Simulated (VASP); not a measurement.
A run of VASP 6.6.1 is set up as follows.

The input INCAR:

```
SYSTEM = MgO2
PREC = Accurate
ENCUT = 840
EDIFF = 1E-6
ISMEAR = 0
SIGMA = 0.05
LREAL = .False.
LASPH = .True.
NELM = 120
ALGO = Normal
ISIF = 2
LWAVE = .False.
LCHARG = .False.
GGA = PS
NBANDS = 18
GGA_COMPAT = .False.
```

File KPOINTS:

```
Automatic mesh
0
Gamma
  12 12 12
  0 0 0
```

The input POSCAR:

```
MgO2
1.0
    1.5405705754      0.8894488364      3.2144605649
   -1.5405705754      0.8894488364      3.2144605649
    0.0000000000     -1.7788976728      3.2144605649
Mg O
1 2
Direct
    0.0000000000      0.0000000000      0.0000000000
    0.4287860000      0.4287860000      0.4287860000
    0.5712140000      0.5712140000      0.5712140000
```

Potentials or basis: VASP PAW PBE potentials, release 64 (Mg_sv, O).

The run is started by

```bash
$ cat potpaw_PBE.64/Mg_sv/POTCAR potpaw_PBE.64/O/POTCAR > POTCAR
$ mpirun -np 1 vasp_std > vasp.out
```

(1) Predict the largest force.

(2) What does it give for the band gap on the k mesh?

(3) What does it give for the pressure?

Results:

(1) 2.449 eV/Å.

(2) 3.54 eV (least direct gap 3.76 eV).

(3) 28.3 GPa.

Caveat: the cell differs from its parent crystal (strain -0.040 along x and y, -0.080 along z); the stress differs along the axes, from 15 to 56 GPa; the PAW data sets were made with another functional, which shifts forces and pressure a little.

The PBEsol single point behind this (3 atoms in its input) needed 90 s on one MPI rank of Intel Xeon Platinum 8488C (Sapphire Rapids). The host was shared with other jobs.
